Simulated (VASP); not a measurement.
# ScNb2O3 (P6/mmm) in VASP: notebook

The runs below take ScNb2O3 through relaxation of cell and atoms, single point, with PBE.

Program: VASP 6.6.1. These are calculated values, not measurements. Logs are shortened: lines on timing, memory, paths and dates and some standing lists are left out, and cuts for length are marked.

### Step 1. The cell of the first run

Symmetry: P6/mmm, No. 191, hexagonal system. The conventional cell has a = 5.515 Å, b = 5.515 Å, c = 3.849 Å, α = 90.00°, β = 90.00°, γ = 120.00°. Within 2.6 Å of Sc (site symmetry 6/mmm) lie 2 O at 1.92 Å. Nb (site symmetry -6m2) has 2 O at 1.92 Å within 2.6 Å. Within 2.6 Å of O (site symmetry -6m2) lie 2 Nb at 1.92 Å. Within 2.6 Å of O (site symmetry 6/mmm) lie 2 Sc at 1.92 Å.

The cell was generated, and may not be a known phase.

### Step 2. Relaxation of cell and atoms, PBE

Input file INCAR:

```
SYSTEM = ScNb2O3
ALGO = Normal ; EDIFF = 1E-6
EDIFFG = -0.01 ; ENCUT = 600
GGA = PE ; IBRION = 2
ISIF = 3 ; ISMEAR = 0
LASPH = .TRUE. ; LCHARG = .FALSE.
LREAL = .FALSE. ; LWAVE = .FALSE.
NELM = 100 ; NSW = 100
PREC = Accurate ; SIGMA = 0.1
```

Input file KPOINTS:

```
k-points
0
G
  12 12 10
  0 0 0
```

Input file POSCAR:

```
ScNb2O3
1.0
    5.5154973812      0.0000000000      0.0000000000
   -2.7577486906      4.7765608467      0.0000000000
    0.0000000000      0.0000000000      3.8487747605
Sc Nb O
1 2 3
Direct
    0.0000000000      0.0000000000      0.5000000000
    0.3333333333      0.6666666667      0.5000000000
    0.6666666667      0.3333333333      0.5000000000
    0.3333333333      0.6666666667      0.0000000000
    0.6666666667      0.3333333333      0.0000000000
    0.0000000000      0.0000000000      0.0000000000
```

Potentials or basis: VASP PAW PBE potentials, release 64 (Sc_sv, Nb_sv, O).

Command:

```sh
$ cat potpaw_PBE.64/Sc_sv/POTCAR potpaw_PBE.64/Nb_sv/POTCAR potpaw_PBE.64/O/POTCAR > POTCAR
$ mpirun -np 1 vasp_std > vasp.out
```

OUTCAR:

```text
SYSTEM = ScNb2O3
   EDIFF = 1E-6
   EDIFFG = -0.01
   ENCUT = 600
   GGA = PE
   IBRION = 2
   ISIF = 3
   ISMEAR = 0
   LASPH = .TRUE.
   LREAL = .FALSE.
   NELM = 100
   NSW = 100
   PREC = Accurate

 ion  position               nearest neighbor table
   1  0.000  0.000  0.500-   6 1.92   6 1.92   2 3.18   3 3.18   3 3.18   2 3.18   3 3.18   2 3.18

   2  0.333  0.667  0.500-   4 1.92   4 1.92   1 3.18   1 3.18   1 3.18
   3  0.667  0.333  0.500-   5 1.92   5 1.92   1 3.18   1 3.18   1 3.18
   4  0.333  0.667  0.000-   2 1.92   2 1.92
   5  0.667  0.333  0.000-   3 1.92   3 1.92
   6  0.000  0.000  0.000-   1 1.92   1 1.92

  LATTYP: Found a hexagonal cell.
 ALAT       =     5.5154973812
 C/A-ratio  =     0.6978110032

  Lattice vectors:

 A1 = (   5.5154973812,   0.0000000000,   0.0000000000)
 A2 = (  -2.7577486906,   4.7765608467,   0.0000000000)
 A3 = (   0.0000000000,   0.0000000000,   3.8487747605)

Analysis of symmetry for initial positions (statically):
=====================================================================
 Subroutine PRICEL returns:
 Original cell was already a primitive cell.

 Routine SETGRP: Setting up the symmetry group for a
 hexagonal supercell.

 Subroutine GETGRP returns: Found 24 space group operations
 (whereof 24 operations were pure point group operations)
 out of a pool of 24 trial point group operations.

The static configuration has the point symmetry D_6h.

Analysis of symmetry for dynamics (positions and initial velocities):
=====================================================================
 Subroutine PRICEL returns:
 Original cell was already a primitive cell.

 Routine SETGRP: Setting up the symmetry group for a
 hexagonal supercell.

 Subroutine GETGRP returns: Found 24 space group operations
 (whereof 24 operations were pure point group operations)
 out of a pool of 24 trial point group operations.

The dynamic configuration has the point symmetry D_6h.

 Subroutine INISYM returns: Found 24 space group operations
 (whereof 24 operations are pure point group operations),
 and found     1 'primitive' translations

----------------------------------------------------------------------------------------

                                     Primitive cell

  volume of cell :     101.3964

  direct lattice vectors                    reciprocal lattice vectors
     5.515497381  0.000000000  0.000000000     0.181307311  0.104677825  0.000000000
    -2.757748691  4.776560847  0.000000000     0.000000000  0.209355650  0.000000000
     0.000000000  0.000000000  3.848774761     0.000000000  0.000000000  0.259822947

  length of vectors
     5.515497381  5.515497381  3.848774761     0.209355650  0.209355650  0.259822947

  position of ions in fractional coordinates (direct lattice)
     0.000000000  0.000000000  0.500000000
     0.333333333  0.666666667  0.500000000
     0.666666667  0.333333333  0.500000000
     0.333333333  0.666666667  0.000000000
     0.666666667  0.333333333  0.000000000
     0.000000000  0.000000000  0.000000000

  ion indices of the primitive-cell ions
   primitive index   ion index
                 1           1
                 2           2
                 3           3
                 4           4
                 5           5
                 6           6

----------------------------------------------------------------------------------------

 KPOINTS: k-points

Automatic generation of k-mesh.
 Grid dimensions read from file:
 generate k-points for:   12   12   10

 Generating k-lattice:

  Cartesian coordinates                     Fractional coordinates (reciprocal lattice)
     0.015108943  0.008723152  0.000000000     0.083333333  0.000000000  0.000000000
     0.000000000  0.017446304  0.000000000     0.000000000  0.083333333  0.000000000
     0.000000000  0.000000000  0.025982295     0.000000000  0.000000000  0.100000000

  Length of vectors
     0.017446304  0.017446304  0.025982295

  Shift w.r.t. Gamma in fractional coordinates (k-lattice)
     0.000000000  0.000000000  0.000000000

 Subroutine IBZKPT returns following result:
 ===========================================

 Found    114 irreducible k-points:

 Following reciprocal coordinates:
            Coordinates               Weight
  0.000000  0.000000  0.000000      1.000000
  0.083333 -0.000000  0.000000      6.000000
  0.166667  0.000000  0.000000      6.000000
  0.250000  0.000000  0.000000      6.000000
  0.333333  0.000000  0.000000      6.000000
  0.416667 -0.000000  0.000000      6.000000
[... 16 lines left out ...]
  0.250000  0.000000  0.100000     12.000000
  0.333333  0.000000  0.100000     12.000000
 [... further k-points ...]
   k-points           NKPTS =    114   k-points in BZ     NKDIM =    114   number of bands    NBANDS=     33
   number of dos      NEDOS =    301   number of ions     NIONS =      6
   total plane-waves  NPLWV =  73728
   dimension x,y,z NGX =    48 NGY =   48 NGZ =   32
   dimension x,y,z NGXF=    96 NGYF=   96 NGZF=   64
   ions per type =               1   2   3
   NGX,Y,Z   is equivalent  to a cutoff of  14.47, 14.47, 13.82 a.u.
   NGXF,Y,Z  is equivalent  to a cutoff of  28.94, 28.94, 27.64 a.u.
 SYSTEM =  ScNb2O3
   PREC   = accura    normal or accurate (medium, high low for compatibility)
   ISTART =      0    job   : 0-new  1-cont  2-samecut
   ICHARG =      2    charge: 1-file 2-atom 10-const
   ISPIN  =      1    spin polarized calculation?
   LNONCOLLINEAR =      F non collinear calculations
   LSORBIT =      F    spin-orbit coupling
   LASPH  =      T    aspherical Exc in radial PAW
   ENCUT  =  600.0 eV  44.10 Ry    6.64 a.u.  11.02 11.02  7.69*2*pi/ulx,y,z
   NELM   =    100;   NELMIN=  2; NELMDL= -5     # of ELM steps
   EDIFF  = 0.1E-05   stopping-criterion for ELM
   LREAL  =      F    real-space projection
   EDIFFG = -.1E-01   stopping-criterion for IOM
   NSW    =    100    number of steps for IOM
   IBRION =      2    ionic relax: 0-MD 1-quasi-New 2-CG
   NFREE  =      1    steps in history (QN), initial steepest desc. (CG)
   ISIF   =      3    stress and relaxation
   ISYM   =      2    0-nonsym 1-usesym 2-fastsym
   POTIM  = 0.5000    time-step for ionic-motion
   TEBEG  =    0.0;   TEEND  =   0.0 temperature during run
   PSTRESS=    0.0 pullay stress
   NELECT =      55.0000    total number of electrons
   NUPDOWN=      -1.0000    fix difference up-down
   EMIN   =  10.00;   EMAX   =-10.00  energy-range for DOS
   EFERMI =   0.00;   METHOD = LEGACY
   ISMEAR =     0;   SIGMA  =   0.10  broadening in eV -4-tet -1-fermi 0-gaus
   EFERMI_NEDOS =   21; number of points for ismear=-14 and -15
   IALGO  =     38    algorithm
   IMIX   =      4    mixing-type and parameters
     AMIX     =   0.40;   BMIX     =  1.00
     AMIX_MAG =   1.60;   BMIX_MAG =  1.00
  volume/ion in A,a.u.               =      16.90       114.04
  Fermi-wavevector in a.u.,A,eV,Ry     =   1.335124  2.523018 24.253144  1.782556
  Thomas-Fermi vector in A             =   2.463852
   LORBIT       =      0    0 simple, 1 ext, 2 COOP (PROOUT), +10 PAW based schemes
   GGA     = PE    functional components
   LHFCALC =     F    Hartree Fock is set to
   AEXX    =    0.0000 exact exchange contribution
   IVDW    =     0    specifies the selected vdW correction
   LEPSILON=     F    determine dielectric tensor
   LRPA    =     F    only Hartree local field effects (RPA)
 conjugate gradient relaxation of ions
 non-spin polarized calculation
 Gauss-broadening in eV      SIGMA  =   0.10
  energy-cutoff  :      600.00
  volume of cell :      101.40
 maximum number of plane-waves:      3414
 NGX is ok and might be reduce to    48

--------------------------------------- Ionic step        1  -------------------------------------------

 number of electron      54.9999995 magnetization

 Free energy of the ion-electron system (eV)
  ---------------------------------------------------
  ext. energy  EPLUGINS =         0.00000000
  ---------------------------------------------------
  free energy    TOTEN  =       -49.79740706 eV

  energy without entropy =      -49.76944945  energy(sigma->0) =      -49.78342825

------------------------ aborting loop because EDIFF is reached ----------------------------------------

  FORCE on cell =-STRESS in cart. coord.  units (eV):
  Direction    XX          YY          ZZ          XY          YZ          ZX
  --------------------------------------------------------------------------------------
  -------------------------------------------------------------------------------------
  Total        0.2216940      0.2216940     -0.0990016      0.0000000     -0.0000000      0.0000000
  in kB        3.5030153      3.5030153     -1.5643367      0.0000000     -0.0000000      0.0000000
  external PRESSURE =       1.8138980 kB  Pullay stress =       0.0000000 kB

 VOLUME and BASIS-vectors are now :
 -----------------------------------------------------------------------------
  energy-cutoff  :      600.00
  volume of cell :      101.40
      direct lattice vectors                 reciprocal lattice vectors
     5.515497381  0.000000000  0.000000000     0.181307311  0.104677825  0.000000000
    -2.757748691  4.776560847  0.000000000     0.000000000  0.209355650  0.000000000
     0.000000000  0.000000000  3.848774761     0.000000000  0.000000000  0.259822947
[... 81 lines left out ...]
 POSITION                                       TOTAL-FORCE (eV/Angst)
 -----------------------------------------------------------------------------------
      0.00000     -0.00000      1.92294        -0.000000      0.000000      0.000000
     -0.00000      3.18974      1.92294        -0.000000     -0.000000      0.000000
      2.76240      1.59487      1.92294         0.000000      0.000000     -0.000000
     -0.00000      3.18974      3.84588         0.000000     -0.000000      0.000000
      2.76240      1.59487      3.84588        -0.000000      0.000000     -0.000000
      0.00000     -0.00000      0.00000        -0.000000     -0.000000      0.000000
 -----------------------------------------------------------------------------------
    total drift:                               -0.000000      0.000000     -0.000000

  FREE ENERGIE OF THE ION-ELECTRON SYSTEM (eV)
  ---------------------------------------------------
  free  energy   TOTEN  =       -49.7978420877 eV

  energy  without entropy=      -49.7698769161  energy(sigma->0) =      -49.78385950

--------------------------------------- Ionic step        4  -------------------------------------------

 number of electron      54.9999997 magnetization

 Free energy of the ion-electron system (eV)
  ---------------------------------------------------
  ext. energy  EPLUGINS =         0.00000000
  ---------------------------------------------------
  free energy    TOTEN  =       -49.79803027 eV

  energy without entropy =      -49.77000360  energy(sigma->0) =      -49.78401694

 E-fermi :   4.8673     XC(G=0): -10.2476

 val. band max:        4.8661388897   @ k =   0.2500   0.0000   0.2000
 cond. band min:       4.8688311238   @ k =   0.0833   0.0833   0.0000
 fundamental gap:      0.0026922341
 Fermi energy:         4.8673120365

 k-point     1 :       0.0000    0.0000    0.0000
  band No.  band energies     occupation
      1     -50.7015      2.00000
      2     -50.6615      2.00000
      3     -43.8146      2.00000
      4     -27.0693      2.00000
      5     -27.0248      2.00000
      6     -26.7239      2.00000
[... 853 lines left out ...]
     32       6.1576      0.00000
     33       6.5364      0.00000

 [... further k-points ...]

------------------------ aborting loop because EDIFF is reached ----------------------------------------

  FORCE on cell =-STRESS in cart. coord.  units (eV):
  Direction    XX          YY          ZZ          XY          YZ          ZX
  --------------------------------------------------------------------------------------
  -------------------------------------------------------------------------------------
  Total        0.0018729      0.0018729      0.0535032      0.0000000     -0.0000000      0.0000000
  in kB        0.0294469      0.0294469      0.8412241      0.0000000     -0.0000000      0.0000000
  external PRESSURE =       0.3000393 kB  Pullay stress =       0.0000000 kB

 VOLUME and BASIS-vectors are now :
 -----------------------------------------------------------------------------
  energy-cutoff  :      600.00
  volume of cell :      101.90
      direct lattice vectors                 reciprocal lattice vectors
     5.529830063  0.000000000 -0.000000000     0.180837384  0.104406512  0.000000000
    -2.764915032  4.788973313 -0.000000000    -0.000000000  0.208813024  0.000000000
    -0.000000000 -0.000000000  3.847907534    -0.000000000  0.000000000  0.259881505

 POSITION                                       TOTAL-FORCE (eV/Angst)
 -----------------------------------------------------------------------------------
      2.76492      4.78897      1.92395         0.000000      0.000000      0.000000
     -0.00000      3.19265      1.92395         0.000000     -0.000000     -0.000000
      2.76492      1.59632      1.92395        -0.000000      0.000000      0.000000
     -0.00000      3.19265     -0.00000         0.000000      0.000000     -0.000000
      2.76492      1.59632     -0.00000        -0.000000     -0.000000      0.000000
      2.76492      4.78897     -0.00000         0.000000      0.000000      0.000000
 -----------------------------------------------------------------------------------
    total drift:                               -0.000000      0.000000     -0.000000

  FREE ENERGIE OF THE ION-ELECTRON SYSTEM (eV)
  ---------------------------------------------------
  free  energy   TOTEN  =       -49.7980302699 eV

  energy  without entropy=      -49.7700036005  energy(sigma->0) =      -49.78401694

 reached required accuracy - stopping structural energy minimisation
```

Run time: 20 min. Hardware: 1 thread of Intel Xeon Platinum 8375C at 2.90GHz (Ice Lake), shared host; peak memory 0.57 GiB.

Results:

```yaml
Free_energy: -49.7980 eV
Relaxed_volume: 16.98 Å³/atom
Relaxed_cell: a = 5.530 Å, b = 5.530 Å, c = 3.848 Å, α = 90.00°, β = 90.00°, γ = 120.00°
Space_group_after_relaxing_to_0.1_Å: P6/mmm (No. 191)
Energy_gained_by_relaxing: 0.1 meV/atom
Ionic_steps: 4
Pressure_after_relaxing: 0.0 GPa
Band_gap_on_the_k_mesh: zero (an odd number of electrons rules out a gap without spin polarisation)
```

Stress tensor (GPa, compression positive):
```
0.00 0.00 0.00
0.00 0.00 0.00
0.00 0.00 0.08
```

Step by step:
```tsv
step	energy change (eV)	largest force (eV/Å)	pressure (GPa)	volume (Å³)
1	0.0000	0.0000	0.18	101.40
2	-0.0004	0.0000	0.29	101.68
3	-0.0004	0.0000	0.28	101.66
4	-0.0006	0.0000	0.03	101.90
```

Final structure:
```yaml
crystal:
  lattice:
    - [5.52983, 0.00000, 0.00000]
    - [-2.76492, 4.78897, 0.00000]
    - [0.00000, 0.00000, 3.84791]
  atoms:
    - { symbol: Sc, position: [0.00000, 0.00000, 0.50000] }
    - { symbol: Nb, position: [0.33333, 0.66667, 0.50000] }
    - { symbol: Nb, position: [0.66667, 0.33333, 0.50000] }
    - { symbol: O, position: [0.33333, 0.66667, 0.00000] }
    - { symbol: O, position: [0.66667, 0.33333, 0.00000] }
    - { symbol: O, position: [0.00000, 0.00000, 0.00000] }
```

Caveat: an odd number of electrons without spin polarisation forces a metal; a magnetic or distorted state may lie lower.

### Step 3. Single point, PBE, collinear spin

This run uses another cell than the first one, of 13.61 Å³/atom.

Input file INCAR:

```
SYSTEM = ScNb2O3
PREC = Accurate
ENCUT = 600
EDIFF = 1E-6
ISMEAR = 0
SIGMA = 0.1
LREAL = .FALSE.
LASPH = .TRUE.
NELM = 200
ALGO = Normal
ISIF = 2
LWAVE = .FALSE.
LCHARG = .TRUE.
ISPIN = 2
MAGMOM = 0 0 0 0.06 0.06 0.04
LORBIT = 11
LMAXMIX = 4
GGA = PE
LELF = .TRUE.
LVHAR = .TRUE.
NBANDS = 40
GGA_COMPAT = .FALSE.
```

Input file KPOINTS:

```
Automatic mesh
0
G
  6 6 4
  0 0 0
```

Input file POSCAR:

```
ScNb2O3
1.0
    3.7904323000      0.0000000000      0.0000000000
   -1.8952161500      3.2826106700      0.0000000000
    0.0000000000      0.0000000000      6.5630107600
Sc Nb O
1 2 3
Direct
    0.0000000000      0.0000000000      0.5000000000
    0.3333333300      0.6666666700      0.5000000000
    0.6666666700      0.3333333300      0.5000000000
    0.3333333300      0.6666666700      0.0000000000
    0.6666666700      0.3333333300      0.0000000000
    0.0000000000      0.0000000000      0.0000000000
```

Potentials or basis: VASP PAW PBE potentials, release 64 (Sc_sv, Nb_sv, O).

Command:

```sh
$ cat potpaw_PBE.64/Sc_sv/POTCAR potpaw_PBE.64/Nb_sv/POTCAR potpaw_PBE.64/O/POTCAR > POTCAR
$ mpirun -np 1 vasp_std > vasp.out
```

It took 4.2 min on 1 thread of Oxide Virtual Turin-like, shared host; peak memory 0.29 GiB.

It converged, with:

| Quantity | Value |
| --- | --- |
| Free energy | -20.8620 eV |
| Pressure | 59.5 GPa |
| Net moment | 0.00 μB per cell |
| Valence electrons inside the program's atomic spheres | Sc 11.53; Nb 12.08; O 4.59, 4.60 (each value once) |

Stress tensor (GPa, compression positive):
```
100.86   0.00   0.00
  0.00 100.86   0.00
  0.00   0.00 -23.36
```

Levels at points of the mesh, in eV from the Fermi level:
Spin up:
| k point | band 25 | band 26 | band 27 | band 28 | band 29 | band 30 | band 31 | band 32 |
| --- | --- | --- | --- | --- | --- | --- | --- | --- |
| (0.00, 0.00, 0.00) | -0.67 | -0.67 | -0.33 | -0.25 | 1.19 | 1.19 | 2.21 | 2.21 |
| (0.50, 0.00, 0.00) | -0.69 | -0.63 | -0.18 | -0.05 | 0.69 | 0.71 | 0.74 | 0.96 |
| (0.00, 0.00, 0.50) | -0.64 | -0.39 | -0.29 | -0.14 | 1.19 | 1.19 | 2.21 | 2.21 |
| (0.50, 0.00, 0.50) | -0.78 | -0.63 | -0.51 | 0.53 | 0.69 | 0.71 | 0.74 | 1.58 |
Spin down:
```tsv
k point	band 26	band 27	band 28	band 29	band 30	band 31
(0.00, 0.00, 0.00)	-0.67	-0.33	-0.26	1.19	1.19	2.20
(0.50, 0.00, 0.00)	-0.63	-0.18	-0.05	0.69	0.71	0.74
(0.00, 0.00, 0.50)	-0.39	-0.29	-0.14	1.19	1.19	2.20
(0.50, 0.00, 0.50)	-0.63	-0.51	0.53	0.68	0.71	0.74
```

Caveat: the stress differs along the axes, from -23 to 101 GPa.
